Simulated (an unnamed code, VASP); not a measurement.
# One calculation of CsCl, two programs

```xyz
2
Lattice="0.0000 3.7908 3.2292 3.7908 0.0000 3.2292 3.7908 3.7908 0.0000" Properties=species:S:1:pos:R:3 pbc="T T T"
Cs    0.0000    0.0000    0.0000
Cl    3.7908    3.7908    3.2292
```

Change from the starting cell: strain +0.080 along x and y, -0.080 along z, atoms carried along.

Alike in both runs: task single point; functional PBEsol; k mesh 6 × 6 × 6; occupations gaussian, width 0.05 eV; no spin polarisation.

|  | VASP | unnamed code |
| --- | --- | --- |
| version | VASP 6.6.1 | unnamed code |
| potentials or method | VASP PAW PBE potentials, release 64 (Cs_sv, Cl), cutoff 500 eV | scalar-relativistic, plane waves, PAW |
| valence electrons in the cell | 16 | 16 |

The unnamed code gave:

* gap on the k mesh at the Fermi level (eV): 4.25
* least direct gap on the mesh (eV): 4.28
* pressure (GPa): -0.4
* traceless stress, the component that is largest in VASP (GPa): 2.37

Q: What did VASP give for the same quantities?

A: gap on the k mesh at the Fermi level (eV): 4.23; least direct gap on the mesh (eV): 4.26; pressure (GPa): -0.4; traceless stress, the component that is largest in VASP (GPa): 2.45.

VASP's potentials were made for PBE, not for PBEsol. The functional is the same, so the differences come from potentials, cutoffs and numerics.

Spin-orbit coupling is off throughout.
